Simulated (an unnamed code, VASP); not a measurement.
PtS2: VASP beside the unnamed code

POSCAR

```
PtS2
1.0
    3.5526240946      0.0000000000      0.0000000000
   -1.7763120473      3.0766627160      0.0000000000
    0.0000000000      0.0000000000      5.1228306135
Pt S
1 2
Direct
    0.0000000000      0.0000000000      0.0000000000
    0.3333333333      0.6666666667      0.2392542175
    0.6666666667      0.3333333333      0.7607457825
```

INCAR.step1

```
SYSTEM = PtS2
PREC = Accurate
ENCUT = 520
EDIFF = 1E-5
ISMEAR = 0
SIGMA = 0.01
LREAL = .False.
LASPH = .True.
NELM = 60
ALGO = Normal
ISIF = 2
LWAVE = .True.
LCHARG = .False.
GGA = PE
NBANDS = 18
```

INCAR.step2

```
SYSTEM = PtS2
PREC = Accurate
ENCUT = 520
EDIFF = 1E-6
ISMEAR = 0
SIGMA = 0.01
LREAL = .False.
LASPH = .True.
NELM = 60
ALGO = Normal
ISIF = 2
LWAVE = .False.
LCHARG = .False.
GGA = PE
LHFCALC = .True.
HFSCREEN = 0.2079
PRECFOCK = Normal
ISTART = 1
NBANDS = 18
```

The input KPOINTS:

```
regular mesh
0
Gamma
  6 6 4
  0 0 0
```

Input for the unnamed code:

```yaml
crystal:
  lattice:
    - [3.5526240946, 0.0, 0.0]
    - [-1.7763120473, 3.076662716, 0.0]
    - [0.0, 0.0, 5.1228306135]
  atoms:
    - { symbol: Pt, position: [0.0, 0.0, 0.0] }
    - { symbol: S, position: [0.3333333333, 0.6666666667, 0.2392542175] }
    - { symbol: S, position: [0.6666666667, 0.3333333333, 0.7607457825] }
kpoints:
  mp_grid: { grid: [6, 6, 4] }
  band_path:
    path:
      - [0.0, 0.0, 0.0]
      - [0.5, 0.0, 0.0]
      - [0.3333333333, 0.3333333333, 0.0]
      - [0.0, 0.0, 0.5]
      - [0.5, 0.0, 0.5]
      - [0.3333333333, 0.3333333333, 0.5]
      - [0.0, 0.25, 0.3333333333]
      - [0.0, 0.169271, 0.1875]
      - [0.0, 0.28125, 0.299479]
    npoints: 1
hamiltonian:
  xc: hse06
scf:
  occupations: { method: fixed }
  n_extra_bands: 4
output:
  forces: true
  stress: true
  eigenvalues: true
```

Alike in both runs: task single point; functional HSE06; k mesh 6 × 6 × 4; no spin polarisation.

```csv
,VASP,unnamed code
version,VASP 6.6.1,unnamed code
potentials or method,"VASP PAW PBE potentials, release 64 (Pt, S)","plane waves, PAW"
plane-wave cutoff (eV),520,420
occupations,"gaussian, width 0.01 eV",fixed
valence electrons in the cell,22,30
```

The unnamed code gave:

| Quantity | Value |
| --- | --- |
| gap on the k mesh at the Fermi level (eV) | 1.42 |
| pressure (GPa) | -1.0 |
| traceless stress, the component that is largest in VASP (GPa) | 0.82 |
| rms of the force components (eV/Å) | 0.178 |

Question: Which values does VASP return?

Answer: gap on the k mesh at the Fermi level (eV): 1.40; pressure (GPa): -1.4; traceless stress, the component that is largest in VASP (GPa): 0.91; rms of the force components (eV/Å): 0.193.

Atom by atom the forces differ by 0.015 eV/Å (rms over components). VASP's potentials hold 22 valence electrons a cell and the unnamed code's 30, so a difference there can come from the potentials and not from the codes. The unnamed code's warnings: stress exchange threshold loose, stress scf threshold loose.

Spin-orbit coupling is off throughout.

Run times:

|  | VASP | unnamed code |
| --- | --- | --- |
| wall time | not given | 38 s |
| run on | 1 core | 4 threads |
| processor | virtual AMD Turin | Intel Xeon Platinum 8488C (Sapphire Rapids) |
| launch command | `mpirun -np 1 vasp_std > vasp.out` | `dft run input.yaml --threads 4 --pin off --max-ram 5529MiB --backend cpu --events-out ev --progress --plain --runs-dir out` |

Each time is that of a single run on a shared host, so it is rough. A run may also have computed things that aren't shown. The unnamed code was a development build. These times show the scale of the cost.
